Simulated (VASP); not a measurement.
Mg2BeS3:

```
Mg Be S
1.0
     2.44696   -5.43250    0.00000
     2.44696    5.43250    0.00000
     0.00000    0.00000    3.82473
Mg Be S
2 1 3
Direct
  0.65626 0.34374 0.50000
  0.34374 0.65626 0.50000
  0.00000 0.00000 0.00000
  0.14783 0.85217 0.50000
  0.85217 0.14783 0.50000
  0.50000 0.50000 0.00000
```

The cell was generated, and may not be a known phase.

```yaml
Program: VASP 6.6.1
Task: relaxation of cell and atoms
Functional: PBE
Potentials_or_basis: VASP PAW PBE potentials, release 64 (Mg, Be, S)
Cutoff: 600 eV
k_mesh: 3 × 3 × 3
Occupations: gaussian, width 0.15 eV
Spin: no spin polarisation
```

At the start: pressure 8.9 GPa; volume 16.95 Å³/atom.

Task: Where does the relaxation end?

Result: Over 9 steps the energy falls by 185.9 meV/atom and the volume is 17.83 Å³/atom (+5.2 %); space group Cmmm (No. 65, to 0.1 Å) before and after.

The path:
```tsv
step	energy change (eV)	largest force (eV/Å)	pressure (GPa)	volume (Å³)
1	0.0000	3.8603	8.92	101.69
2	-0.8561	0.3830	-4.55	115.77
3	-1.0504	0.2624	-1.67	110.06
4	-1.0503	0.2934	-1.54	109.89
5	-1.0956	0.1419	-0.20	107.48
6	-1.1046	0.1200	0.77	105.97
7	-1.1137	0.0956	0.12	106.80
8	-1.1145	0.0848	-0.15	107.17
9	-1.1154	0.0324	-0.01	106.98
```

Final structure:
```
Mg Be S
1.0
     2.56682   -5.67527    0.00000
     2.56682    5.67527    0.00000
     0.00000    0.00000    3.67207
Mg Be S
2 1 3
Direct
  0.64773 0.35227 0.50000
  0.35227 0.64773 0.50000
  0.00000 0.00000 0.00000
  0.13443 0.86557 0.50000
  0.86557 0.13443 0.50000
  0.50000 0.50000 0.00000
```

Caveat: the k points lie up to 0.57 Å⁻¹ apart in the final cell; the relaxation stopped at a loose force limit of 0.08 eV/Å, so its end isn't a converged minimum.

Run time: the PBE cell relaxation behind this (6 atoms in its input) needed 97 s (wall time) on one MPI rank of Intel Xeon 8481C. Command: `mpirun -np 1 vasp_std > vasp.out`. The host was shared with other jobs, which can slow a run.
